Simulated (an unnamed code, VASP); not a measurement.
## BAs: VASP beside the unnamed code

The input POSCAR:

```
BAs
1.0
    3.3073097262      0.0000000000      0.0000000000
   -1.6536548631      2.8642142411      0.0000000000
    0.0000000000      0.0000000000     22.7800000000
B As
1 1
Direct
    0.3333333333      0.6666666667      0.3321596098
    0.6666666667      0.3333333333      0.3333768004
```

Contents of INCAR.step1:

```
SYSTEM = BAs
PREC = Accurate
ENCUT = 460
ISMEAR = 0
SIGMA = 0.04
LREAL = .FALSE.
LASPH = .TRUE.
NELM = 120
LDIPOL = .TRUE.
IDIPOL = 3
DIPOL = 0.5 0.5 0.333
NBANDS = 11
GGA = PE
ALGO = Normal
EDIFF = 1E-5
LWAVE = .TRUE.
LCHARG = .FALSE.
GGA_COMPAT = .FALSE.
NELMDL = -8
```

The input INCAR.step2:

```
SYSTEM = BAs
PREC = Accurate
ENCUT = 460
EDIFF = 1E-6
ISMEAR = 0
SIGMA = 0.04
LREAL = .FALSE.
LASPH = .TRUE.
NELM = 120
ALGO = Normal
ISIF = 2
LWAVE = .FALSE.
LCHARG = .FALSE.
LDIPOL = .TRUE.
IDIPOL = 3
DIPOL = 0.5 0.5 0.333
METAGGA = R2SCAN
LMIXTAU = .TRUE.
LUSE_VDW = .TRUE.
IVDW_NL = 2
BPARAM = 11.95
CPARAM = 0.0093
NBANDS = 11
ISTART = 1
GGA_COMPAT = .FALSE.
```

The input KPOINTS:

```
Automatic mesh
0
G
  12 12 1
  0 0 0
```

Input for the unnamed code:

```yaml
crystal:
  lattice:
    - [3.307309609, 0.0, 0.0]
    - [-1.6536548045, 2.8642141396, 0.0]
    - [0.0, 0.0, 22.78]
  atoms:
    - { symbol: B, position: [0.3333333333, 0.6666666667, 0.33215961] }
    - { symbol: As, position: [0.6666666667, 0.3333333333, 0.3333767787] }
basis:
  ecutwfc: 500
kpoints:
  mp_grid: { grid: [12, 12, 1] }
hamiltonian:
  xc: r2scan
  dispersion: rvv10
  pseudopotentials: { kind: paw, paw: { folder: soft_1 } }
scf:
  occupations: { method: gaussian, width: 0.04 }
  n_extra_bands: 6
  max_iter: 160
output:
  forces: true
  eigenvalues: true
  write_density: true
  write_potential: true
  elf: true
  volumetric_format: npy
efield:
  axis: 3
  dipole_correction: true
```

Alike in both runs: task single point; functional r2SCAN; dispersion rVV10; k mesh 12 × 12 × 1; occupations gaussian, width 0.04 eV; no spin polarisation.

|  | VASP | unnamed code |
| --- | --- | --- |
| version | VASP 6.6.1 | unnamed code |
| potentials or method | VASP PAW PBE potentials, release 64 (B, As), cutoff 460 eV | scalar-relativistic, plane waves, PAW |
| valence electrons in the cell | 8 | 18 |

The unnamed code gave:

| Quantity | Value |
| --- | --- |
| gap on the k mesh at the Fermi level (eV) | 0.93 |
| least direct gap on the mesh (eV) | 0.93 |
| rms of the force components (eV/Å) | 0.018 |

Q: Which values does VASP return?

A: gap on the k mesh at the Fermi level (eV): 0.93; least direct gap on the mesh (eV): 0.93; rms of the force components (eV/Å): 0.017.

VASP's potentials were made for PBE, not for r2SCAN. Atom by atom the forces differ by 0.001 eV/Å (rms over components). VASP's potentials hold 8 valence electrons a cell and the unnamed code's 18, so a difference there can come from the potentials and not from the codes. The unnamed code's warnings: xc potential rough in thin density.

Time and hardware:

- unnamed code: 22 s of wall time on 2 threads of an Intel Xeon Platinum 8259CL (Skylake/Cascade Lake), started by `dft run input.yaml --threads 2 --pin off --max-ram 5120MiB --backend cpu --events-out ev --progress --plain --runs-dir out`.

Each run was timed once on a shared host, so it is rough. A time includes anything else that the run computed. The unnamed code was a development build. These times show the scale of the cost.
